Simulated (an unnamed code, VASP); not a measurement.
Na2Zr in VASP and in the unnamed code

Contents of INCAR:

```
SYSTEM = Na2Zr
ALGO     = Normal         ! electronic algorithm
EDIFF    = 1E-7           ! SCF threshold, eV
EDIFFG   = -0.04          ! ionic threshold
ENCUT    = 1130           ! plane-wave cutoff, eV
GGA      = PE             ! functional
GGA_COMPAT= .False.      
IBRION   = 2              ! ionic algorithm
ISIF     = 3              ! what is computed and relaxed
ISMEAR   = 0              ! smearing method
LASPH    = .True.         ! aspherical terms in the spheres
LCHARG   = .False.        ! write CHGCAR
LREAL    = .False.        ! projectors in reciprocal space
LWAVE    = .False.        ! write WAVECAR
NELM     = 120            ! most SCF steps
NELMIN   = 4            
NSW      = 90             ! ionic steps
PREC     = Accurate       ! precision mode
SIGMA    = 0.1            ! smearing width, eV
```

Contents of KPOINTS:

```
k-points
0
Gamma
  4 4 4
  0 0 0
```

Contents of POSCAR:

```
Na2Zr
1.0
    0.0000000000      3.8747957140      3.8747957140
    3.8747957140      0.0000000000      3.8747957140
    3.8747957140      3.8747957140      0.0000000000
Na Zr
4 2
Direct
    0.6250000000      0.6250000000      0.6250000000
    0.1250000000      0.6250000000      0.6250000000
    0.6250000000      0.6250000000      0.1250000000
    0.6250000000      0.1250000000      0.6250000000
    0.0000000000      0.0000000000      0.0000000000
    0.2500000000      0.2500000000      0.2500000000
```

Input for the unnamed code:

```yaml
crystal:
  lattice:
    - [0.0, 3.874795714, 3.874795714]
    - [3.874795714, 0.0, 3.874795714]
    - [3.874795714, 3.874795714, 0.0]
  atoms:
    - { symbol: Na, position: [0.625, 0.625, 0.625] }
    - { symbol: Na, position: [0.125, 0.625, 0.625] }
    - { symbol: Na, position: [0.625, 0.625, 0.125] }
    - { symbol: Na, position: [0.625, 0.125, 0.625] }
    - { symbol: Zr, position: [0.0, 0.0, 0.0] }
    - { symbol: Zr, position: [0.25, 0.25, 0.25] }
basis:
  ecutwfc: 420
kpoints:
  mp_grid: { grid: [4, 4, 4] }
hamiltonian:
  xc: pbe
scf:
  occupations: { method: gaussian, width: 0.1 }
  lower_state_search: "off"
output:
  forces: true
  stress: true
  eigenvalues: true
relax:
  adjacent_minimum: "off"
  f_tol: 0.04
  max_steps: 70
  cell: { stress_tol: 0.4 }
```

Alike in both runs: task relaxation of cell and atoms; functional PBE; k mesh 4 × 4 × 4; occupations gaussian, width 0.1 eV; no spin polarisation.

```csv
,VASP,unnamed code
version,VASP 6.6.1,unnamed code
potentials or method,"VASP PAW PBE potentials, release 64 (Na_sv, Zr_sv)","scalar-relativistic, plane waves, PAW"
plane-wave cutoff (eV),1130,420
valence electrons in the cell,60,60
```

The unnamed code gave:

| Quantity | Value |
| --- | --- |
| gap on the k mesh at the Fermi level, each at its own relaxed structure (eV) | none |
| relaxed volume (Å³/atom) | 25.66 |
| relaxed length of the cell vector where the two differ most in proportion (Å) | 6.016 |

**Question.** What did VASP give for the same quantities?

**Answer.** gap on the k mesh at the Fermi level, each at its own relaxed structure (eV): none; relaxed volume (Å³/atom): 25.64; relaxed length of the cell vector where the two differ most in proportion (Å): 6.015.

A gap of «none» marks a metal or a gap that the smearing closes.

Noted on VASP's run: the volume moved by over 15 %.

How long it took:

|  | VASP | unnamed code |
| --- | --- | --- |
| wall time | not given | 10 s |
| run on | 1 core | 1 thread |
| processor | Intel Xeon Platinum 8375C (Ice Lake) | Arm Neoverse V2 |
| launch command | `mpirun -np 1 vasp_std > vasp.out` | `dft run input.yaml --threads 1 --pin off --max-ram 2560MiB --backend cpu --events-out ev --progress --plain --runs-dir out` |

Each run was timed once on a host shared with other jobs, which can slow it. The unnamed code's time covers its whole relaxation, of 5 steps. The unnamed code was a development build.
